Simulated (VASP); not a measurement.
# BaHfRe3B (P4mm) in VASP: further runs

Runs on BaHfRe3B. Level: PBE. Tasks: single point, relaxation of cell and atoms.

Everything below comes from runs of VASP 6.6.1. Logs are shortened: lines on timing, memory, paths and dates and some standing lists are left out, and cuts for length are marked.

**1. The cell of the first run**

Symmetry: P4mm, No. 99, tetragonal system. Conventional cell: a = 4.241 Å, b = 4.241 Å, c = 6.446 Å, α = 90.00°, β = 90.00°, γ = 90.00°. Ba (site symmetry 4mm) has 2 B at 3.03 to 3.42 Å and 12 Re at 3.32 to 4.15 Å and 4 Hf at 3.46 Å and 4 Ba at 4.24 Å within 4.3 Å. Within 3.7 Å of Hf (site symmetry 4mm) lie 6 Re at 2.81 to 3.31 Å and 4 B at 3.27 Å and 4 Ba at 3.46 Å. Within 3.0 Å of Re (site symmetry 2mm) lie 2 B at 2.19 Å and 6 Re at 2.57 to 3.00 Å and 2 Hf at 2.81 Å. Re (site symmetry 4mm) has 4 Re at 2.57 Å and 2 Hf at 3.14 to 3.31 Å and 4 Ba at 3.32 Å within 3.4 Å. Within 2.9 Å of B (site symmetry 4mm) lie 4 Re at 2.19 Å.

The cell was generated, and may not be a known phase.

**2. Single point, PBE**

The input, INCAR:

```
  PREC = Accurate
  ENCUT = 600
  EDIFF = 1E-6
  ISMEAR = 0
  SIGMA = 0.2
  LREAL = F
  LASPH = T
  NELM = 120
  ALGO = Normal
  ISIF = 2
  LWAVE = F
  LCHARG = T
  GGA = PE
  LELF = T
  LVHAR = T
  NBANDS = 31
  GGA_COMPAT = F
```

The input, KPOINTS:

```
Automatic mesh
0
Gamma
  4 4 3
```

The input, POSCAR:

```
BaHfRe3B
1.0
    4.2408210934      0.0000000000      0.0000000000
    0.0000000000      4.2408210934      0.0000000000
    0.0000000000      0.0000000000      6.4459932236
Ba Hf Re B
1 1 3 1
Direct
    0.0000000000      0.0000000000      0.5390934828
    0.5000000000      0.5000000000      0.2723625178
    0.0000000000      0.5000000000     -0.0147506777
    0.5000000000      0.0000000000     -0.0147506777
    0.5000000000      0.5000000000      0.7588729056
    0.0000000000      0.0000000000      1.0695894693
```

Potentials or basis: VASP PAW PBE potentials, release 64 (Ba_sv, Hf_pv, Re, B).

Run with:

```bash
$ cat potpaw_PBE.64/Ba_sv/POTCAR potpaw_PBE.64/Hf_pv/POTCAR potpaw_PBE.64/Re/POTCAR potpaw_PBE.64/B/POTCAR > POTCAR
$ mpirun -np 1 vasp_std > vasp.out
```

OUTCAR:

```text
PREC = Accurate
   ENCUT = 600
   EDIFF = 1E-6
   ISMEAR = 0
   LREAL = F
   LASPH = T
   NELM = 120
   ISIF = 2
   GGA = PE

 ion  position               nearest neighbor table
   1  0.000  0.000  0.539-   6 3.03   5 3.32   5 3.32   5 3.32   5 3.32   6 3.42   2 3.46   2 3.46
                             2 3.46   2 3.46   4 3.57   3 3.57   4 3.57   3 3.57
   2  0.500  0.500  0.272-   3 2.81   4 2.81   4 2.81   3 2.81   5 3.14   5 3.31   1 3.46   1 3.46
                             1 3.46   1 3.46
   3  0.000  0.500  0.985-   6 2.19   6 2.19   5 2.57   5 2.57   2 2.81   2 2.81   4 3.00   4 3.00
                             4 3.00   4 3.00   1 3.57   1 3.57
   4  0.500  0.000  0.985-   6 2.19   6 2.19   5 2.57   5 2.57   2 2.81   2 2.81   3 3.00   3 3.00
                             3 3.00   3 3.00   1 3.57   1 3.57
   5  0.500  0.500  0.759-   3 2.57   4 2.57   4 2.57   3 2.57   2 3.14   2 3.31   1 3.32   1 3.32
                             1 3.32   1 3.32
   6  0.000  0.000  0.070-   3 2.19   4 2.19   3 2.19   4 2.19   1 3.03   1 3.42

  LATTYP: Found a simple tetragonal cell.
 ALAT       =     4.2408210934
 C/A-ratio  =     1.5199870689

  Lattice vectors:

 A1 = (   4.2408210934,   0.0000000000,   0.0000000000)
 A2 = (   0.0000000000,   4.2408210934,   0.0000000000)
 A3 = (   0.0000000000,   0.0000000000,   6.4459932236)

Analysis of symmetry for initial positions (statically):
=====================================================================
 Subroutine PRICEL returns:
 Original cell was already a primitive cell.

 Routine SETGRP: Setting up the symmetry group for a
 simple tetragonal supercell.

 Subroutine GETGRP returns: Found  8 space group operations
 (whereof  8 operations were pure point group operations)
 out of a pool of 16 trial point group operations.

The static configuration has the point symmetry C_4v.

Analysis of symmetry for dynamics (positions and initial velocities):
=====================================================================
 Subroutine PRICEL returns:
 Original cell was already a primitive cell.

 Routine SETGRP: Setting up the symmetry group for a
 simple tetragonal supercell.

 Subroutine GETGRP returns: Found  8 space group operations
 (whereof  8 operations were pure point group operations)
 out of a pool of 16 trial point group operations.

The dynamic configuration has the point symmetry C_4v.

 Subroutine INISYM returns: Found  8 space group operations
 (whereof  8 operations are pure point group operations),
 and found     1 'primitive' translations

----------------------------------------------------------------------------------------

                                     Primitive cell

  volume of cell :     115.9284

  direct lattice vectors                    reciprocal lattice vectors
     4.240821093  0.000000000  0.000000000     0.235803392  0.000000000  0.000000000
     0.000000000  4.240821093  0.000000000     0.000000000  0.235803392  0.000000000
     0.000000000  0.000000000  6.445993224     0.000000000  0.000000000  0.155135131

  length of vectors
     4.240821093  4.240821093  6.445993224     0.235803392  0.235803392  0.155135131

  position of ions in fractional coordinates (direct lattice)
     0.000000000  0.000000000  0.539093483
     0.500000000  0.500000000  0.272362518
     0.000000000  0.500000000  0.985249322
     0.500000000  0.000000000  0.985249322
     0.500000000  0.500000000  0.758872906
     0.000000000  0.000000000  0.069589469

  ion indices of the primitive-cell ions
   primitive index   ion index
                 1           1
                 2           2
                 3           3
                 4           4
                 5           5
                 6           6

----------------------------------------------------------------------------------------

 KPOINTS: Automatic mesh

Automatic generation of k-mesh.
 Grid dimensions read from file:
 generate k-points for:    4    4    3

 Generating k-lattice:

  Cartesian coordinates                     Fractional coordinates (reciprocal lattice)
     0.058950848  0.000000000  0.000000000     0.250000000  0.000000000  0.000000000
     0.000000000  0.058950848  0.000000000     0.000000000  0.250000000  0.000000000
     0.000000000  0.000000000  0.051711710     0.000000000  0.000000000  0.333333333

  Length of vectors
     0.058950848  0.058950848  0.051711710

  Shift w.r.t. Gamma in fractional coordinates (k-lattice)
     0.000000000  0.000000000  0.000000000

 Subroutine IBZKPT returns following result:
 ===========================================

 Found     12 irreducible k-points:

 Following reciprocal coordinates:
            Coordinates               Weight
  0.000000  0.000000  0.000000      1.000000
  0.250000  0.000000  0.000000      4.000000
  0.500000  0.000000  0.000000      2.000000
  0.250000  0.250000  0.000000      4.000000
  0.500000  0.250000  0.000000      4.000000
  0.500000  0.500000  0.000000      1.000000
  0.000000  0.000000  0.333333      2.000000
  0.250000  0.000000  0.333333      8.000000
  0.500000  0.000000  0.333333      4.000000
  0.250000  0.250000  0.333333      8.000000
  0.500000  0.250000  0.333333      8.000000
  0.500000  0.500000  0.333333      2.000000
   k-points           NKPTS =     12   k-points in BZ     NKDIM =     12   number of bands    NBANDS=     31
   number of dos      NEDOS =    301   number of ions     NIONS =      6
   total plane-waves  NPLWV =  69984
   dimension x,y,z NGX =    36 NGY =   36 NGZ =   54
   dimension x,y,z NGXF=    72 NGYF=   72 NGZF=  108
   ions per type =               1   1   3   1
   NGX,Y,Z   is equivalent  to a cutoff of  14.11, 14.11, 13.93 a.u.
   NGXF,Y,Z  is equivalent  to a cutoff of  28.22, 28.22, 27.85 a.u.
 SYSTEM =  unknown system
   PREC   = accura    normal or accurate (medium, high low for compatibility)
   ISTART =      0    job   : 0-new  1-cont  2-samecut
   ICHARG =      2    charge: 1-file 2-atom 10-const
   ISPIN  =      1    spin polarized calculation?
   LNONCOLLINEAR =      F non collinear calculations
   LSORBIT =      F    spin-orbit coupling
   LASPH  =      T    aspherical Exc in radial PAW
   ENCUT  =  600.0 eV  44.10 Ry    6.64 a.u.   8.47  8.47 12.87*2*pi/ulx,y,z
   NELM   =    120;   NELMIN=  2; NELMDL= -5     # of ELM steps
   EDIFF  = 0.1E-05   stopping-criterion for ELM
   LREAL  =      F    real-space projection
   EDIFFG = 0.1E-04   stopping-criterion for IOM
   NSW    =      0    number of steps for IOM
   IBRION =     -1    ionic relax: 0-MD 1-quasi-New 2-CG
   NFREE  =      0    steps in history (QN), initial steepest desc. (CG)
   ISIF   =      2    stress and relaxation
   ISYM   =      2    0-nonsym 1-usesym 2-fastsym
   POTIM  = 0.5000    time-step for ionic-motion
   TEBEG  =    0.0;   TEEND  =   0.0 temperature during run
   PSTRESS=    0.0 pullay stress
   NELECT =      44.0000    total number of electrons
   NUPDOWN=      -1.0000    fix difference up-down
   EMIN   =  10.00;   EMAX   =-10.00  energy-range for DOS
   EFERMI =   0.00;   METHOD = LEGACY
   ISMEAR =     0;   SIGMA  =   0.20  broadening in eV -4-tet -1-fermi 0-gaus
   EFERMI_NEDOS =   21; number of points for ismear=-14 and -15
   IALGO  =     38    algorithm
   IMIX   =      4    mixing-type and parameters
     AMIX     =   0.40;   BMIX     =  1.00
     AMIX_MAG =   1.60;   BMIX_MAG =  1.00
  volume/ion in A,a.u.               =      19.32       130.39
  Fermi-wavevector in a.u.,A,eV,Ry     =   1.185302  2.239897 19.115391  1.404942
  Thomas-Fermi vector in A             =   2.321499
   LORBIT       =      0    0 simple, 1 ext, 2 COOP (PROOUT), +10 PAW based schemes
   GGA     = PE    functional components
   LHFCALC =     F    Hartree Fock is set to
   AEXX    =    0.0000 exact exchange contribution
   IVDW    =     0    specifies the selected vdW correction
   LEPSILON=     F    determine dielectric tensor
   LRPA    =     F    only Hartree local field effects (RPA)
 non-spin polarized calculation
 Gauss-broadening in eV      SIGMA  =   0.20
  energy-cutoff  :      600.00
  volume of cell :      115.93
 maximum number of plane-waves:      3893
 NGX is ok and might be reduce to    36

 number of electron      44.0000002 magnetization

 Free energy of the ion-electron system (eV)
  ---------------------------------------------------
  ext. energy  EPLUGINS =         0.00000000
  ---------------------------------------------------
  free energy    TOTEN  =       -53.96159097 eV

  energy without entropy =      -53.84812721  energy(sigma->0) =      -53.90485909

 E-fermi :   5.4818     XC(G=0): -11.4529

 val. band max:        5.3922343295   @ k =   0.2500   0.0000   0.3333
 cond. band min:       5.4862392524   @ k =   0.5000   0.5000   0.3333
 fundamental gap:      0.0940049229
 Fermi energy:         5.4817897963

 k-point     1 :       0.0000    0.0000    0.0000
  band No.  band energies     occupation
      1     -25.8999      2.00000
      2     -25.8999      2.00000
      3     -25.6693      2.00000
      4     -21.6137      2.00000
      5      -7.2715      2.00000
      6      -6.8418      2.00000
[... 23 lines left out ...]
     30       7.9700      0.00000
     31       8.4265      0.00000

 k-point     2 :       0.2500    0.0000    0.0000
  band No.  band energies     occupation
      1     -25.9099      2.00000
      2     -25.8991      2.00000
      3     -25.6667      2.00000
      4     -21.5953      2.00000
      5      -7.2145      2.00000
      6      -7.1645      2.00000
[... 23 lines left out ...]
     30       8.3104      0.00000
     31       8.6455      0.00000

 k-point     3 :       0.5000    0.0000    0.0000
  band No.  band energies     occupation
      1     -25.9198      2.00000
      2     -25.8983      2.00000
      3     -25.6642      2.00000
      4     -21.5769      2.00000
      5      -7.4498      2.00000
      6      -7.1488      2.00000
[... 295 lines left out ...]
     30       7.8085      0.00000
     31       8.0954      0.00000

 k-point    12 :       0.5000    0.5000    0.3333
  band No.  band energies     occupation
      1     -25.9159      2.00000
      2     -25.9159      2.00000
      3     -25.6617      2.00000
      4     -21.5527      2.00000
      5      -7.2935      2.00000
      6      -7.2935      2.00000
[... 23 lines left out ...]
     30       7.4269      0.00000
     31       7.7385      0.00000

------------------------ aborting loop because EDIFF is reached ----------------------------------------

  FORCE on cell =-STRESS in cart. coord.  units (eV):
  Direction    XX          YY          ZZ          XY          YZ          ZX
  --------------------------------------------------------------------------------------
  -------------------------------------------------------------------------------------
  Total        0.2712616      0.2712616      0.1935600      0.0000000     -0.0000000      0.0000000
  in kB        3.7489459      3.7489459      2.6750782      0.0000000     -0.0000000      0.0000000
  external PRESSURE =       3.3909900 kB  Pullay stress =       0.0000000 kB

 VOLUME and BASIS-vectors are now :
 -----------------------------------------------------------------------------
  energy-cutoff  :      600.00
  volume of cell :      115.93
      direct lattice vectors                 reciprocal lattice vectors
     4.240821093  0.000000000  0.000000000     0.235803392  0.000000000  0.000000000
     0.000000000  4.240821093  0.000000000     0.000000000  0.235803392  0.000000000
     0.000000000  0.000000000  6.445993224     0.000000000  0.000000000  0.155135131

 POSITION                                       TOTAL-FORCE (eV/Angst)
 -----------------------------------------------------------------------------------
      0.00000      0.00000      3.47499         0.000000      0.000000     -0.015772
      2.12041      2.12041      1.75565         0.000000      0.000000     -0.083027
      0.00000      2.12041      6.35091         0.000000      0.000000     -0.047417
      2.12041      0.00000      6.35091        -0.000000      0.000000     -0.047417
      2.12041      2.12041      4.89169         0.000000     -0.000000      0.134131
      0.00000      0.00000      0.44857         0.000000      0.000000      0.059502
 -----------------------------------------------------------------------------------
    total drift:                                0.000000      0.000000      0.000593

  FREE ENERGIE OF THE ION-ELECTRON SYSTEM (eV)
  ---------------------------------------------------
  free  energy   TOTEN  =       -53.9615909674 eV

  energy  without entropy=      -53.8481272069  energy(sigma->0) =      -53.90485909
```

It took 80 s on 1 thread of Intel Xeon (Emerald Rapids), shared host; peak memory 0.29 GiB.

Results:

| Quantity | Value |
| --- | --- |
| Free energy | -53.9616 eV |
| Pressure | 0.3 GPa |
| Largest force | 0.134 eV/Å |
| Band gap on the k mesh | zero (bands 22 and 23 overlap by 0.30 eV) |

Forces in eV/Å, atoms in the order of the input:
```
Ba   0.000  0.000 -0.016
Hf   0.000  0.000 -0.083
Re   0.000  0.000 -0.047
Re   0.000  0.000 -0.047
Re   0.000  0.000  0.134
B    0.000  0.000  0.060
```

Caveat: the k points lie up to 0.37 Å⁻¹ apart; spin-orbit coupling is left out, which moves the levels of the heavy elements.

**3. Single point, PBE**

This run uses another cell than the first one, of 19.41 Å³/atom.

The input, INCAR:

```
SYSTEM = BaHfRe3B
PREC     = Accurate       ! precision mode
ENCUT    = 520            ! plane-wave cutoff, eV
EDIFF    = 1E-7           ! SCF threshold, eV
ISMEAR   = 0              ! smearing method
SIGMA    = 0.1            ! smearing width, eV
LREAL    = .False.        ! projectors in reciprocal space
LASPH    = .True.         ! aspherical terms in the spheres
NELM     = 60             ! most SCF steps
ALGO     = Fast           ! electronic algorithm
ISIF     = 2              ! what is computed and relaxed
LWAVE    = .False.        ! write WAVECAR
LCHARG   = .False.        ! write CHGCAR
GGA      = PE             ! functional
NBANDS   = 31             ! bands
```

The input, KPOINTS:

```
Automatic mesh
0
Gamma
  8 8 6
  0 0 0
```

The input, POSCAR:

```
BaHfRe3B
1.0
    4.2491719876      0.0000000000      0.0000000000
    0.0000000000      4.2491719876      0.0000000000
    0.0000000000      0.0000000000      6.4490039281
Ba Hf Re B
1 1 3 1
Direct
    0.0000000000      0.0000000000      0.5388488179
    0.5000000000      0.5000000000      0.2719588094
    0.0000000000      0.5000000000      0.9851902949
    0.5000000000      0.0000000000      0.9851902949
    0.5000000000      0.5000000000      0.7620877543
    0.0000000000      0.0000000000      0.0671410487
```

Potentials or basis: VASP PAW PBE potentials, release 64 (Ba_sv, Hf_pv, Re, B).

Run with:

```bash
$ cat potpaw_PBE.64/Ba_sv/POTCAR potpaw_PBE.64/Hf_pv/POTCAR potpaw_PBE.64/Re/POTCAR potpaw_PBE.64/B/POTCAR > POTCAR
$ mpirun -np 1 vasp_std > vasp.out
```

It took 4.6 min on 1 thread of Intel Xeon 6975P-C (Granite Rapids), shared host; peak memory 0.39 GiB.

Results (log left out):

* Free energy: -53.9446 eV
* Pressure: 0.1 GPa
* Largest force: 0.174 eV/Å
* Band gap on the k mesh: zero (bands 22 and 23 overlap by 0.37 eV)

Forces in eV/Å, atoms in the order of the input:
```
Ba   0.000  0.000 -0.031
Hf   0.000  0.000 -0.118
Re   0.000  0.000 -0.022
Re   0.000  0.000 -0.022
Re   0.000  0.000  0.174
B    0.000  0.000  0.019
```

Stress tensor (GPa, compression positive):
```
 0.25  0.00  0.00
 0.00  0.25  0.00
 0.00  0.00 -0.17
```

Levels at points of the mesh, in eV from the Fermi level:
```
           k point  band 19  band 20  band 21  band 22  band 23  band 24  band 25  band 26
(0.00, 0.00, 0.00)    -1.15    -0.65    -0.65    -0.36     0.53     0.95     0.95     1.51
(0.50, 0.00, 0.00)    -2.43    -2.13    -0.49     0.06     0.14     0.66     1.17     1.37
(0.50, 0.50, 0.00)    -0.56    -0.44    -0.12    -0.12     0.26     0.74     0.98     0.98
(0.00, 0.00, 0.50)    -1.93    -0.64    -0.28    -0.28     0.36     0.70     0.70     1.21
(0.50, 0.00, 0.50)    -2.16    -1.71    -1.06    -0.88    -0.03     0.87     0.98     1.64
(0.50, 0.50, 0.50)    -1.51    -0.41    -0.05    -0.05     0.25     0.36     1.15     1.22
```

Caveat: spin-orbit coupling is left out, which moves the levels of the heavy elements.

**4. Single point, PBE**

This run uses another cell than the first one, of 19.41 Å³/atom.

The input, INCAR:

```
PREC = Accurate ; ENCUT = 520
EDIFF = 1E-7 ; ISMEAR = 0
SIGMA = 0.1 ; LREAL = False
LASPH = True ; NELM = 60
ALGO = Fast ; ISIF = 2
LWAVE = False ; LCHARG = False
GGA = PE ; NBANDS = 31
```

The input, KPOINTS:

```
Automatic mesh
0
Gamma
  8 8 6
```

The input, POSCAR:

```
BaHfRe3B
1.0
    4.2504981600      0.0000000000      0.0000000000
    0.0000000000      4.2504981600      0.0000000000
    0.0000000000      0.0000000000      6.4444513399
Ba Hf Re B
1 1 3 1
Direct
    0.0000000000      0.0000000000      0.5387102137
    0.5000000000      0.5000000000      0.2722086007
    0.0000000000      0.5000000000      0.9853130409
    0.5000000000      0.0000000000      0.9853130409
    0.5000000000      0.5000000000      0.7621309602
    0.0000000000      0.0000000000      0.0667411637
```

Run with:

```bash
$ cat potpaw_PBE.64/Ba_sv/POTCAR potpaw_PBE.64/Hf_pv/POTCAR potpaw_PBE.64/Re/POTCAR potpaw_PBE.64/B/POTCAR > POTCAR
$ mpirun -np 1 vasp_std > vasp.out
```

It took 3.8 min on 1 thread of Intel Xeon 6975P-C (Granite Rapids), shared host; peak memory 0.39 GiB.

It converged, with:

| Item | Value |
| --- | --- |
| Free energy | -53.9446 eV |
| Pressure | 0.1 GPa |
| Largest force | 0.178 eV/Å |
| Band gap on the k mesh | zero (bands 22 and 23 overlap by 0.37 eV) |

Forces on the atoms (eV/Å):
```
Ba   0.000  0.000 -0.028
Hf   0.000  0.000 -0.121
Re   0.000  0.000 -0.028
Re   0.000  0.000 -0.028
Re   0.000  0.000  0.178
B    0.000  0.000  0.028
```

Stress tensor (GPa, compression positive):
```
 0.24  0.00  0.00
 0.00  0.24  0.00
 0.00  0.00 -0.14
```

Levels at points of the mesh, in eV from the Fermi level:
```
           k point  band 20  band 21  band 22  band 23  band 24  band 25
(0.00, 0.00, 0.00)    -0.65    -0.65    -0.35     0.53     0.94     0.94
(0.50, 0.00, 0.00)    -2.12    -0.49     0.06     0.14     0.66     1.18
(0.50, 0.50, 0.00)    -0.44    -0.11    -0.11     0.27     0.75     0.98
(0.00, 0.00, 0.50)    -0.64    -0.28    -0.28     0.36     0.69     0.69
(0.50, 0.00, 0.50)    -1.71    -1.05    -0.88    -0.03     0.87     0.98
(0.50, 0.50, 0.50)    -0.41    -0.05    -0.05     0.25     0.37     1.15
```

Caveat: spin-orbit coupling is left out, which moves the levels of the heavy elements.

(Part 1 of 2 ends here.)

The gap in the log of VASP goes by the Fermi energy; the results here count the filled bands.